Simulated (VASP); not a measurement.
# Si3Sn (R3m) in VASP: single point with PBEsol

Aim: the single point of Si3Sn with PBEsol.

Program: VASP 6.6.1. These are calculated values, not measurements. Logs are shortened: lines on timing, memory, paths and dates and some standing lists are left out, and cuts for length are marked.

### Step 1. The cell of the first run

Symmetry: R3m, No. 160, trigonal system. Conventional cell: a = 4.033 Å, b = 4.033 Å, c = 19.863 Å, α = 90.00°, β = 90.00°, γ = 120.00°. Within 3.3 Å of Sn (site symmetry 3m) lie 4 Si at 2.53 to 2.59 Å. Si (site symmetry 3m) has 4 Si at 2.34 to 2.43 Å within 3.1 Å. Within 3.2 Å of Si (site symmetry 3m) lie 3 Si at 2.43 Å and 1 Sn at 2.59 Å. Si (site symmetry 3m) has 1 Si at 2.34 Å and 3 Sn at 2.53 Å within 3.1 Å.

### Step 2. Single point, PBEsol

Contents of INCAR:

```
SYSTEM = Si3Sn
PREC     = Accurate       ! precision mode
ENCUT    = 500            ! plane-wave cutoff, eV
EDIFF    = 1E-6           ! SCF threshold, eV
ISMEAR   = 0              ! smearing method
SIGMA    = 0.01           ! smearing width, eV
LREAL    = .False.        ! projectors in reciprocal space
LASPH    = .True.         ! aspherical terms in the spheres
NELM     = 120            ! most SCF steps
ALGO     = Normal         ! electronic algorithm
ISIF     = 2              ! what is computed and relaxed
LWAVE    = .False.        ! write WAVECAR
LCHARG   = .True.         ! write CHGCAR
GGA      = PS             ! functional
LELF     = .True.         ! ELF
LVHAR    = .True.       
NBANDS   = 21             ! bands
GGA_COMPAT= .False.
```

Contents of KPOINTS:

```
regular mesh
0
Gamma
  6 6 6
  0 0 0
```

Contents of POSCAR:

```
Si3Sn
1.0
   -0.0000003373     -2.8521023932     -2.8521030552
   -2.8521023932     -0.0000003373     -2.8521030552
    2.8718965502      2.8718965502     -5.7239999322
Sn Si
1 3
Direct
    0.5005830857      0.5005830857      0.4982506597
    0.0001547642      0.0001547642     -0.0004643326
    0.6312161550      0.6312161550      0.1063516188
    0.1180459951      0.1180459951      0.6458620542
```

Potentials or basis: VASP PAW PBE potentials, release 64 (Sn_d, Si).

The run is started by

```sh
$ cat potpaw_PBE.64/Sn_d/POTCAR potpaw_PBE.64/Si/POTCAR > POTCAR
$ mpirun -np 1 vasp_std > vasp.out
```

OUTCAR:

```text
SYSTEM = Si3Sn
   PREC = Accurate
   ENCUT = 500
   EDIFF = 1E-6
   ISMEAR = 0
   LREAL = .False.
   LASPH = .True.
   NELM = 120
   ISIF = 2
   GGA = PS

 ion  position               nearest neighbor table
   1  0.501  0.501  0.498-   4 2.53   4 2.53   4 2.53   3 2.59
   2  0.000  0.000  1.000-   4 2.34   3 2.43   3 2.43   3 2.43
   3  0.631  0.631  0.106-   2 2.43   2 2.43   2 2.43   1 2.59
   4  0.118  0.118  0.646-   2 2.34   1 2.53   1 2.53   1 2.53

  LATTYP: Found a trigonal (rhomboedric) cell.
 ALAT       =     7.0185293911
 COS(alpha) =     0.8348653866

  Lattice vectors:

 A1 = (   2.8718965502,   2.8718965502,  -5.7239999322)
 A2 = (   2.8718968875,   5.7239989434,  -2.8718968770)
 A3 = (   5.7239989434,   2.8718968875,  -2.8718968770)

Analysis of symmetry for initial positions (statically):
=====================================================================
 Subroutine PRICEL returns:
 Original cell was already a primitive cell.

 Routine SETGRP: Setting up the symmetry group for a
 trigonal (rhombohedral) supercell.

 Subroutine GETGRP returns: Found  6 space group operations
 (whereof  6 operations were pure point group operations)
 out of a pool of 12 trial point group operations.

The static configuration has the point symmetry C_3v.

Analysis of symmetry for dynamics (positions and initial velocities):
=====================================================================
 Subroutine PRICEL returns:
 Original cell was already a primitive cell.

 Routine SETGRP: Setting up the symmetry group for a
 trigonal (rhombohedral) supercell.

 Subroutine GETGRP returns: Found  6 space group operations
 (whereof  6 operations were pure point group operations)
 out of a pool of 12 trial point group operations.

The dynamic configuration has the point symmetry C_3v.

 Subroutine INISYM returns: Found  6 space group operations
 (whereof  6 operations are pure point group operations),
 and found     1 'primitive' translations

----------------------------------------------------------------------------------------

                                     Primitive cell

  volume of cell :      93.2846

  direct lattice vectors                    reciprocal lattice vectors
    -0.000000337 -2.852102393 -2.852103055     0.087805963 -0.262812626 -0.087805912
    -2.852102393 -0.000000337 -2.852103055    -0.262812626  0.087805963 -0.087805912
     2.871896550  2.871896550 -5.723999932     0.087200742  0.087200742 -0.087200732

  length of vectors
     4.033482354  4.033482354  7.018529391     0.290672052  0.290672052  0.151036109

  position of ions in fractional coordinates (direct lattice)
     0.500583086  0.500583086  0.498250660
     0.000154764  0.000154764  0.999535667
     0.631216155  0.631216155  0.106351619
     0.118045995  0.118045995  0.645862054

  ion indices of the primitive-cell ions
   primitive index   ion index
                 1           1
                 2           2
                 3           3
                 4           4

----------------------------------------------------------------------------------------

 KPOINTS: regular mesh

Automatic generation of k-mesh.
 Grid dimensions read from file:
 generate k-points for:    6    6    6

 Generating k-lattice:

  Cartesian coordinates                     Fractional coordinates (reciprocal lattice)
     0.014634327 -0.043802104 -0.014634319     0.166666667 -0.000000000  0.000000000
    -0.043802104  0.014634327 -0.014634319    -0.000000000  0.166666667  0.000000000
     0.014533457  0.014533457 -0.014533455    -0.000000000 -0.000000000  0.166666667

  Length of vectors
     0.048445342  0.048445342  0.025172685

  Shift w.r.t. Gamma in fractional coordinates (k-lattice)
     0.000000000  0.000000000  0.000000000

 Subroutine IBZKPT returns following result:
 ===========================================

 Found     32 irreducible k-points:

 Following reciprocal coordinates:
            Coordinates               Weight
  0.000000  0.000000  0.000000      1.000000
  0.166667 -0.000000 -0.000000      6.000000
  0.333333 -0.000000  0.000000      6.000000
  0.500000 -0.000000  0.000000      3.000000
  0.166667  0.166667  0.000000      6.000000
  0.333333  0.166667  0.000000     12.000000
[... 16 lines left out ...]
 -0.166667  0.500000  0.166667     12.000000
 -0.333333 -0.333333  0.166667      6.000000
 [... further k-points ...]
   k-points           NKPTS =     32   k-points in BZ     NKDIM =     32   number of bands    NBANDS=     21
   number of dos      NEDOS =    301   number of ions     NIONS =      4
   total plane-waves  NPLWV =  48600
   dimension x,y,z NGX =    30 NGY =   30 NGZ =   54
   dimension x,y,z NGXF=    60 NGYF=   60 NGZF=  108
   ions per type =               1   3
   NGX,Y,Z   is equivalent  to a cutoff of  12.36, 12.36, 12.79 a.u.
   NGXF,Y,Z  is equivalent  to a cutoff of  24.73, 24.73, 25.58 a.u.
 SYSTEM =  Si3Sn
   PREC   = accura    normal or accurate (medium, high low for compatibility)
   ISTART =      0    job   : 0-new  1-cont  2-samecut
   ICHARG =      2    charge: 1-file 2-atom 10-const
   ISPIN  =      1    spin polarized calculation?
   LNONCOLLINEAR =      F non collinear calculations
   LSORBIT =      F    spin-orbit coupling
   LASPH  =      T    aspherical Exc in radial PAW
   ENCUT  =  500.0 eV  36.75 Ry    6.06 a.u.   7.35  7.35 12.80*2*pi/ulx,y,z
   NELM   =    120;   NELMIN=  2; NELMDL= -5     # of ELM steps
   EDIFF  = 0.1E-05   stopping-criterion for ELM
   LREAL  =      F    real-space projection
   EDIFFG = 0.1E-04   stopping-criterion for IOM
   NSW    =      0    number of steps for IOM
   IBRION =     -1    ionic relax: 0-MD 1-quasi-New 2-CG
   NFREE  =      0    steps in history (QN), initial steepest desc. (CG)
   ISIF   =      2    stress and relaxation
   ISYM   =      2    0-nonsym 1-usesym 2-fastsym
   POTIM  = 0.5000    time-step for ionic-motion
   TEBEG  =    0.0;   TEEND  =   0.0 temperature during run
   PSTRESS=    0.0 pullay stress
   NELECT =      26.0000    total number of electrons
   NUPDOWN=      -1.0000    fix difference up-down
   EMIN   =  10.00;   EMAX   =-10.00  energy-range for DOS
   EFERMI =   0.00;   METHOD = LEGACY
   ISMEAR =     0;   SIGMA  =   0.01  broadening in eV -4-tet -1-fermi 0-gaus
   EFERMI_NEDOS =   21; number of points for ismear=-14 and -15
   IALGO  =     38    algorithm
   IMIX   =      4    mixing-type and parameters
     AMIX     =   0.40;   BMIX     =  1.00
     AMIX_MAG =   1.60;   BMIX_MAG =  1.00
  volume/ion in A,a.u.               =      23.32       157.38
  Fermi-wavevector in a.u.,A,eV,Ry     =   1.069373  2.020822 15.559062  1.143559
  Thomas-Fermi vector in A             =   2.205050
   LORBIT       =      0    0 simple, 1 ext, 2 COOP (PROOUT), +10 PAW based schemes
   GGA     = PS    functional components
   LHFCALC =     F    Hartree Fock is set to
   AEXX    =    0.0000 exact exchange contribution
   IVDW    =     0    specifies the selected vdW correction
   LEPSILON=     F    determine dielectric tensor
   LRPA    =     F    only Hartree local field effects (RPA)
 non-spin polarized calculation
 Gauss-broadening in eV      SIGMA  =   0.01
  energy-cutoff  :      500.00
  volume of cell :       93.28
 maximum number of plane-waves:      2413
 NGX is ok and might be reduce to    30

 number of electron      25.9999995 magnetization

 Free energy of the ion-electron system (eV)
  ---------------------------------------------------
  ext. energy  EPLUGINS =         0.00000000
  ---------------------------------------------------
  free energy    TOTEN  =       -20.92414174 eV

  energy without entropy =      -20.92414174  energy(sigma->0) =      -20.92414174

 E-fermi :   6.1972     XC(G=0):  -9.4609

 val. band max:        6.1555962940   @ k =   0.0000   0.0000   0.0000
 cond. band min:       6.2407830449   @ k =   0.5000   0.5000   0.0000
 fundamental gap:      0.0851867509
 Fermi energy:         6.1972281495

 k-point     1 :       0.0000    0.0000    0.0000
  band No.  band energies     occupation
      1     -15.1885      2.00000
      2     -15.1883      2.00000
      3     -15.1883      2.00000
      4     -15.1264      2.00000
      5     -15.1264      2.00000
      6      -5.8076      2.00000
[... 13 lines left out ...]
     20       9.2473      0.00000
     21      12.3732      0.00000

 k-point     2 :       0.1667   -0.0000   -0.0000
  band No.  band energies     occupation
      1     -15.1942      2.00000
      2     -15.1827      2.00000
      3     -15.1808      2.00000
      4     -15.1288      2.00000
      5     -15.1243      2.00000
      6      -5.5011      2.00000
[... 13 lines left out ...]
     20      10.2482      0.00000
     21      12.1932      0.00000

 k-point     3 :       0.3333   -0.0000    0.0000
  band No.  band energies     occupation
      1     -15.2026      2.00000
      2     -15.1736      2.00000
      3     -15.1701      2.00000
      4     -15.1325      2.00000
      5     -15.1179      2.00000
      6      -4.6138      2.00000
[... 13 lines left out ...]
     20      11.8884      0.00000
     21      11.9689      0.00000
[... 457 lines left out ...]
 k-point    23 :      -0.1667    0.5000    0.1667
  band No.  band energies     occupation
      1     -15.2006      2.00000
      2     -15.1745      2.00000
      3     -15.1657      2.00000
      4     -15.1316      2.00000
      5     -15.1174      2.00000
      6      -3.5115      2.00000
[... 13 lines left out ...]
     20      11.4276      0.00000
     21      13.0615      0.00000

 k-point    24 :      -0.3333   -0.3333    0.1667
  band No.  band energies     occupation
      1     -15.2026      2.00000
      2     -15.1736      2.00000
      3     -15.1701      2.00000
      4     -15.1325      2.00000
      5     -15.1178      2.00000
      6      -4.3058      2.00000
[... 13 lines left out ...]
     20      12.3601      0.00000
     21      13.1707      0.00000

 [... further k-points ...]

------------------------ aborting loop because EDIFF is reached ----------------------------------------

  FORCE on cell =-STRESS in cart. coord.  units (eV):
  Direction    XX          YY          ZZ          XY          YZ          ZX
  --------------------------------------------------------------------------------------
  -------------------------------------------------------------------------------------
  Total        0.0008250      0.0008250      0.0008250     -0.0414708      0.0414708      0.0414708
  in kB        0.0141701      0.0141701      0.0141703     -0.7122667      0.7122670      0.7122670
  external PRESSURE =       0.0141702 kB  Pullay stress =       0.0000000 kB

 VOLUME and BASIS-vectors are now :
 -----------------------------------------------------------------------------
  energy-cutoff  :      500.00
  volume of cell :       93.28
      direct lattice vectors                 reciprocal lattice vectors
    -0.000000337 -2.852102393 -2.852103055     0.087805963 -0.262812626 -0.087805912
    -2.852102393 -0.000000337 -2.852103055    -0.262812626  0.087805963 -0.087805912
     2.871896550  2.871896550 -5.723999932     0.087200742  0.087200742 -0.087200732

 POSITION                                       TOTAL-FORCE (eV/Angst)
 -----------------------------------------------------------------------------------
      0.00321      0.00321     -5.70742         0.009223      0.009223     -0.009223
      2.87012      2.87012     -5.72222         0.004443      0.004443     -0.004443
     -1.49486     -1.49486     -4.20934        -0.000194     -0.000194      0.000194
      1.51817      1.51817     -4.37027        -0.013471     -0.013471      0.013471
 -----------------------------------------------------------------------------------
    total drift:                               -0.000400     -0.000400      0.000266

  FREE ENERGIE OF THE ION-ELECTRON SYSTEM (eV)
  ---------------------------------------------------
  free  energy   TOTEN  =       -20.9241417395 eV

  energy  without entropy=      -20.9241417394  energy(sigma->0) =      -20.92414174
```

Wall time 51 s (1 thread of Intel Xeon (Emerald Rapids), shared host); peak memory 0.23 GiB.

Results:

| Property | Result |
| --- | --- |
| Free energy | -20.9241 eV |
| Pressure | 0.0 GPa |
| Largest force | 0.023 eV/Å |
| Band gap on the k mesh | 0.09 eV (least direct gap 0.33 eV) |

Forces on the atoms (eV/Å):
```
Sn   0.009  0.009 -0.009
Si   0.004  0.004 -0.004
Si   0.000  0.000  0.000
Si  -0.013 -0.013  0.013
```

Caveat: the PAW data sets were made with another functional, which shifts forces and pressure a little; spin-orbit coupling is left out, which moves the levels of the heavy elements.
